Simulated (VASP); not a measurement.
# Ti4CuS8 in VASP: relaxation of the atoms with PBE

Aim: the relaxation of the atoms of Ti4CuS8 with PBE.

All numbers are computed with VASP 6.6.1; they aren't measurements. Logs are shortened: lines on timing, memory, paths and dates and some standing lists are left out, and cuts for length are marked.

**1. The cell of the first run**

The cell holds a slab with vacuum, 13 atoms: a = 6.820 Å, b = 6.820 Å, c = 14.900 Å, α = 90.00°, β = 90.00°, γ = 120.00°.

**2. Relaxation of the atoms, PBE**

Input file INCAR:

```
SYSTEM = Ti4CuS8
PREC = Accurate ; ENCUT = 520
EDIFF = 1E-7 ; ISMEAR = 0
SIGMA = 0.05 ; LREAL = .False.
LASPH = .True. ; NELM = 100
ALGO = Normal ; ISIF = 2
LWAVE = .False. ; LCHARG = .False.
GGA = PE ; IBRION = 2
NSW = 80 ; EDIFFG = -0.03
```

Input file KPOINTS:

```
regular mesh
0
Gamma
  3 3 1
  0 0 0
```

Input file POSCAR:

```
Ti4CuS8
1.0
    6.8200000000      0.0000000000      0.0000000000
   -3.4100000000      5.9062930000      0.0000000000
    0.0000000000      0.0000000000     14.9000000000
Ti S Cu
4 8 1
Direct
    0.0000000000      0.0000000000      0.1644295000
    0.0000000000      0.5000000000      0.1644295000
    0.5000000000      0.0000000000      0.1644295000
    0.5000000000      0.5000000000      0.1644295000
    0.3333333000      0.1666667000      0.2617450000
    0.1666667000      0.3333333000      0.0671141000
    0.3333333000      0.6666667000      0.2617450000
    0.1666667000      0.8333333000      0.0671141000
    0.8333333000      0.1666667000      0.2617450000
    0.6666667000      0.3333333000      0.0671141000
    0.8333333000      0.6666667000      0.2617450000
    0.6666667000      0.8333333000      0.0671141000
    0.0032824000      0.5205169000      0.3657718000
```

Potentials or basis: VASP PAW PBE potentials, release 64 (Ti_sv, S, Cu).

Run with:

```sh
cat potpaw_PBE.64/Ti_sv/POTCAR potpaw_PBE.64/S/POTCAR potpaw_PBE.64/Cu/POTCAR > POTCAR
mpirun -np 1 vasp_std > vasp.out
```

OUTCAR:

```text
SYSTEM = Ti4CuS8
   PREC = Accurate
   ENCUT = 520
   EDIFF = 1E-7
   ISMEAR = 0
   LREAL = .False.
   LASPH = .True.
   NELM = 100
   ISIF = 2
   GGA = PE
   IBRION = 2
   NSW = 80
   EDIFFG = -0.03

 ion  position               nearest neighbor table
   1  0.000  0.000  0.164-   6 2.45  12 2.45   8 2.45  11 2.45   5 2.45   9 2.45
   2  0.000  0.500  0.164-   8 2.45  10 2.45   6 2.45   9 2.45   7 2.45  11 2.45
   3  0.500  0.000  0.164-  10 2.45   8 2.45  12 2.45   7 2.45   9 2.45   5 2.45
   4  0.500  0.500  0.164-  12 2.45   6 2.45  10 2.45   5 2.45  11 2.45   7 2.45
   5  0.333  0.167  0.262-   4 2.45   1 2.45   3 2.45
   6  0.167  0.333  0.067-   1 2.45   4 2.45   2 2.45
   7  0.333  0.667  0.262-   3 2.45   2 2.45   4 2.45  13 2.49
   8  0.167  0.833  0.067-   2 2.45   3 2.45   1 2.45
   9  0.833  0.167  0.262-   2 2.45   3 2.45   1 2.45  13 2.60
  10  0.667  0.333  0.067-   3 2.45   2 2.45   4 2.45
  11  0.833  0.667  0.262-  13 2.43   1 2.45   4 2.45   2 2.45
  12  0.667  0.833  0.067-   4 2.45   1 2.45   3 2.45
  13  0.003  0.521  0.366-  11 2.43   7 2.49   9 2.60

  LATTYP: Found a hexagonal cell.
 ALAT       =     6.8200000000
 C/A-ratio  =     2.1847507331

  Lattice vectors:

 A1 = (   6.8200000000,   0.0000000000,   0.0000000000)
 A2 = (  -3.4100000000,   5.9062930000,   0.0000000000)
 A3 = (   0.0000000000,   0.0000000000,  14.9000000000)

Analysis of symmetry for initial positions (statically):
=====================================================================
 Subroutine PRICEL returns:
 Original cell was already a primitive cell.

 Routine SETGRP: Setting up the symmetry group for a
 hexagonal supercell.

 Subroutine GETGRP returns: Found  1 space group operations
 (whereof  1 operations were pure point group operations)
 out of a pool of 24 trial point group operations.

The static configuration has the point symmetry C_1 .

Analysis of symmetry for dynamics (positions and initial velocities):
=====================================================================
 Subroutine PRICEL returns:
 Original cell was already a primitive cell.

 Routine SETGRP: Setting up the symmetry group for a
 hexagonal supercell.

 Subroutine GETGRP returns: Found  1 space group operations
 (whereof  1 operations were pure point group operations)
 out of a pool of 24 trial point group operations.

The dynamic configuration has the point symmetry C_1 .

 Subroutine INISYM returns: Found  1 space group operations
 (whereof  1 operations are pure point group operations),
 and found     1 'primitive' translations

----------------------------------------------------------------------------------------

                                     Primitive cell

  volume of cell :     600.1857

  direct lattice vectors                    reciprocal lattice vectors
     6.820000000  0.000000000  0.000000000     0.146627566  0.084655468  0.000000000
    -3.410000000  5.906293000  0.000000000     0.000000000  0.169310937  0.000000000
     0.000000000  0.000000000 14.900000000     0.000000000  0.000000000  0.067114094

  length of vectors
     6.820000000  6.819999780 14.900000000     0.169310931  0.169310937  0.067114094

  position of ions in fractional coordinates (direct lattice)
     0.000000000  0.000000000  0.164429500
     0.000000000  0.500000000  0.164429500
     0.500000000  0.000000000  0.164429500
     0.500000000  0.500000000  0.164429500
     0.333333300  0.166666700  0.261745000
     0.166666700  0.333333300  0.067114100
     0.333333300  0.666666700  0.261745000
     0.166666700  0.833333300  0.067114100
     0.833333300  0.166666700  0.261745000
     0.666666700  0.333333300  0.067114100
     0.833333300  0.666666700  0.261745000
     0.666666700  0.833333300  0.067114100
     0.003282400  0.520516900  0.365771800

  ion indices of the primitive-cell ions
   primitive index   ion index
                 1           1
                 2           2
                 3           3
                 4           4
                 5           5
                 6           6
                 7           7
                 8           8
                 9           9
                10          10
                11          11
                12          12
                13          13

----------------------------------------------------------------------------------------

 KPOINTS: regular mesh

Automatic generation of k-mesh.
 Grid dimensions read from file:
 generate k-points for:    3    3    1

 Generating k-lattice:

  Cartesian coordinates                     Fractional coordinates (reciprocal lattice)
     0.048875855  0.028218489  0.000000000     0.333333333  0.000000000  0.000000000
     0.000000000  0.056436979  0.000000000     0.000000000  0.333333333  0.000000000
     0.000000000  0.000000000  0.067114094     0.000000000  0.000000000  1.000000000

  Length of vectors
     0.056436977  0.056436979  0.067114094

  Shift w.r.t. Gamma in fractional coordinates (k-lattice)
     0.000000000  0.000000000  0.000000000

 Subroutine IBZKPT returns following result:
 ===========================================

 Found      5 irreducible k-points:

 Following reciprocal coordinates:
            Coordinates               Weight
  0.000000  0.000000  0.000000      1.000000
  0.333333  0.000000  0.000000      2.000000
  0.000000  0.333333  0.000000      2.000000
 -0.333333  0.333333  0.000000      2.000000
  0.333333  0.333333  0.000000      2.000000
   k-points           NKPTS =      5   k-points in BZ     NKDIM =      5   number of bands    NBANDS=     64
   number of dos      NEDOS =    301   number of ions     NIONS =     13
   total plane-waves  NPLWV = 326592
   dimension x,y,z NGX =    54 NGY =   54 NGZ =  112
   dimension x,y,z NGXF=   108 NGYF=  108 NGZF=  224
   ions per type =               4   8   1
   NGX,Y,Z   is equivalent  to a cutoff of  13.16, 13.16, 12.50 a.u.
   NGXF,Y,Z  is equivalent  to a cutoff of  26.33, 26.33, 24.99 a.u.
 SYSTEM =  Ti4CuS8
   PREC   = accura    normal or accurate (medium, high low for compatibility)
   ISTART =      0    job   : 0-new  1-cont  2-samecut
   ICHARG =      2    charge: 1-file 2-atom 10-const
   ISPIN  =      1    spin polarized calculation?
   LNONCOLLINEAR =      F non collinear calculations
   LSORBIT =      F    spin-orbit coupling
   LASPH  =      T    aspherical Exc in radial PAW
   ENCUT  =  520.0 eV  38.22 Ry    6.18 a.u.  12.68 12.68 27.70*2*pi/ulx,y,z
   NELM   =    100;   NELMIN=  2; NELMDL= -5     # of ELM steps
   EDIFF  = 0.1E-06   stopping-criterion for ELM
   LREAL  =      F    real-space projection
   EDIFFG = -.3E-01   stopping-criterion for IOM
   NSW    =     80    number of steps for IOM
   IBRION =      2    ionic relax: 0-MD 1-quasi-New 2-CG
   NFREE  =      1    steps in history (QN), initial steepest desc. (CG)
   ISIF   =      2    stress and relaxation
   ISYM   =      2    0-nonsym 1-usesym 2-fastsym
   POTIM  = 0.5000    time-step for ionic-motion
   TEBEG  =    0.0;   TEEND  =   0.0 temperature during run
   PSTRESS=    0.0 pullay stress
   NELECT =     107.0000    total number of electrons
   NUPDOWN=      -1.0000    fix difference up-down
   EMIN   =  10.00;   EMAX   =-10.00  energy-range for DOS
   EFERMI =   0.00;   METHOD = LEGACY
   ISMEAR =     0;   SIGMA  =   0.05  broadening in eV -4-tet -1-fermi 0-gaus
   EFERMI_NEDOS =   21; number of points for ismear=-14 and -15
   IALGO  =     38    algorithm
   IMIX   =      4    mixing-type and parameters
     AMIX     =   0.40;   BMIX     =  1.00
     AMIX_MAG =   1.60;   BMIX_MAG =  1.00
  volume/ion in A,a.u.               =      46.17       311.56
  Fermi-wavevector in a.u.,A,eV,Ry     =   0.921384  1.741164 11.550657  0.848949
  Thomas-Fermi vector in A             =   2.046795
   LORBIT       =      0    0 simple, 1 ext, 2 COOP (PROOUT), +10 PAW based schemes
   GGA     = PE    functional components
   LHFCALC =     F    Hartree Fock is set to
   AEXX    =    0.0000 exact exchange contribution
   IVDW    =     0    specifies the selected vdW correction
   LEPSILON=     F    determine dielectric tensor
   LRPA    =     F    only Hartree local field effects (RPA)
 conjugate gradient relaxation of ions
 non-spin polarized calculation
 Gauss-broadening in eV      SIGMA  =   0.05
  energy-cutoff  :      520.00
  volume of cell :      600.19
 maximum number of plane-waves:     16183
 NGX is ok and might be reduce to    54
   NGX = 25   NGY = 25   NGZ = 55

--------------------------------------- Ionic step        1  -------------------------------------------

 number of electron     107.0000014 magnetization

 Free energy of the ion-electron system (eV)
  ---------------------------------------------------
  ext. energy  EPLUGINS =         0.00000000
  ---------------------------------------------------
  free energy    TOTEN  =       -82.20123703 eV

  energy without entropy =      -82.18627347  energy(sigma->0) =      -82.19375525

------------------------ aborting loop because EDIFF is reached ----------------------------------------

  FORCE on cell =-STRESS in cart. coord.  units (eV):
  Direction    XX          YY          ZZ          XY          YZ          ZX
  --------------------------------------------------------------------------------------
  -------------------------------------------------------------------------------------
  Total       -0.7778038     -0.7670680     -5.3286049     -0.0179550     -0.0292286      0.0442894
  in kB       -2.0763234     -2.0476645    -14.2245477     -0.0479303     -0.0780249      0.1182292
  external PRESSURE =      -6.1161786 kB  Pullay stress =       0.0000000 kB
[... 122 lines left out ...]
  FREE ENERGIE OF THE ION-ELECTRON SYSTEM (eV)
  ---------------------------------------------------
  free  energy   TOTEN  =       -82.5071733630 eV

  energy  without entropy=      -82.4911090806  energy(sigma->0) =      -82.49914122

[... ionic steps 4 to 13 ...]

--------------------------------------- Ionic step       14  -------------------------------------------

 number of electron     107.0000004 magnetization

------------------------ aborting loop because EDIFF is reached ----------------------------------------

  FORCE on cell =-STRESS in cart. coord.  units (eV):
  Direction    XX          YY          ZZ          XY          YZ          ZX
  --------------------------------------------------------------------------------------
  -------------------------------------------------------------------------------------
  Total        2.2275834      2.0271065     -0.0721844     -0.0425616     -0.0836259      0.0124580
  in kB        5.9464659      5.4112989     -0.1926939     -0.1136168     -0.2232367      0.0332563
  external PRESSURE =       3.7216903 kB  Pullay stress =       0.0000000 kB
[... 79 lines left out ...]
  energy  without entropy=      -82.8827754452  energy(sigma->0) =      -82.89031735

--------------------------------------- Ionic step       16  -------------------------------------------

 number of electron     107.0000005 magnetization

 Free energy of the ion-electron system (eV)
  ---------------------------------------------------
  ext. energy  EPLUGINS =         0.00000000
  ---------------------------------------------------
  free energy    TOTEN  =       -82.89809455 eV

  energy without entropy =      -82.88300829  energy(sigma->0) =      -82.89055142

 E-fermi :  -0.6306     XC(G=0):  -4.7870

 val. band max:       -0.7239825086   @ k =   0.0000   0.0000   0.0000
 cond. band min:      -0.6115426223   @ k =  -0.3333   0.3333   0.0000
 fundamental gap:      0.1124398863
 Fermi energy:        -0.6305848052

 k-point     1 :       0.0000    0.0000    0.0000
  band No.  band energies     occupation
      1     -58.4248      2.00000
      2     -58.3803      2.00000
      3     -58.3724      2.00000
      4     -58.3684      2.00000
      5     -34.7292      2.00000
      6     -34.7262      2.00000
[... 364 lines left out ...]
  FREE ENERGIE OF THE ION-ELECTRON SYSTEM (eV)
  ---------------------------------------------------
  free  energy   TOTEN  =       -82.8980945547 eV

  energy  without entropy=      -82.8830082911  energy(sigma->0) =      -82.89055142

 reached required accuracy - stopping structural energy minimisation
```

Wall time 61 min (1 thread of AMD EPYC 9R45 (Zen 5), shared host); peak memory 0.8 GiB.

Results:

```
Free energy                  : -82.8981 eV
Energy gained by relaxing    : 53.6 meV/atom
Ionic steps                  : 16
Largest force after relaxing : 0.025 eV/Å
```

Forces in eV/Å, atoms in the order of the input:
```
Ti  -0.009 -0.002 -0.017
Ti  -0.005  0.013  0.001
Ti   0.002  0.001 -0.021
Ti   0.000  0.021 -0.013
S    0.001 -0.005  0.025
S   -0.001  0.000 -0.001
S   -0.004 -0.001  0.002
S    0.000 -0.005  0.000
S    0.001 -0.010  0.006
S    0.003  0.001  0.000
S    0.009 -0.003  0.000
S    0.001  0.003  0.015
Cu   0.002 -0.012  0.003
```

Step by step:
| step | energy change (eV) | largest force (eV/Å) | pressure (GPa) |
| --- | --- | --- | --- |
| 1 | 0.0000 | 1.7793 | -0.61 |
| 2 | -0.2566 | 1.5816 | -0.46 |
| 3 | -0.3059 | 1.3927 | -0.28 |
| 4 | -0.4991 | 0.8432 | -0.08 |
| 5 | -0.5599 | 0.9516 | 0.18 |
| 6 | -0.6599 | 0.4673 | 0.27 |
| 7 | -0.6628 | 0.5349 | 0.30 |
| 8 | -0.6842 | 0.1683 | 0.34 |
| 9 | -0.6842 | 0.1679 | 0.34 |
| 10 | -0.6912 | 0.0845 | 0.32 |
| 11 | -0.6922 | 0.1282 | 0.31 |
| 12 | -0.6951 | 0.0844 | 0.32 |
| 13 | -0.6953 | 0.0966 | 0.33 |
| 14 | -0.6966 | 0.0326 | 0.37 |
| 15 | -0.6966 | 0.0352 | 0.38 |
| 16 | -0.6969 | 0.0254 | 0.37 |

Final structure:
```
Ti S Cu
1.0
     6.82000    0.00000    0.00000
    -3.41000    5.90629    0.00000
     0.00000    0.00000   14.90000
Ti S Cu
4 8 1
Direct
  0.00338 0.00145 0.16820
  0.99993 0.49913 0.15560
  0.49827 0.00157 0.16823
  0.49834 0.49645 0.16816
  0.33363 0.16858 0.26459
  0.16872 0.33358 0.06987
  0.34036 0.67206 0.26600
  0.16847 0.83841 0.07024
  0.83120 0.16387 0.26566
  0.66366 0.33372 0.07001
  0.82973 0.67257 0.26624
  0.66688 0.83511 0.07523
  0.00072 0.50401 0.33091
```

With open d or f shells a metallic result of PBE can be an artefact of self-interaction; +U or a hybrid may open a gap.
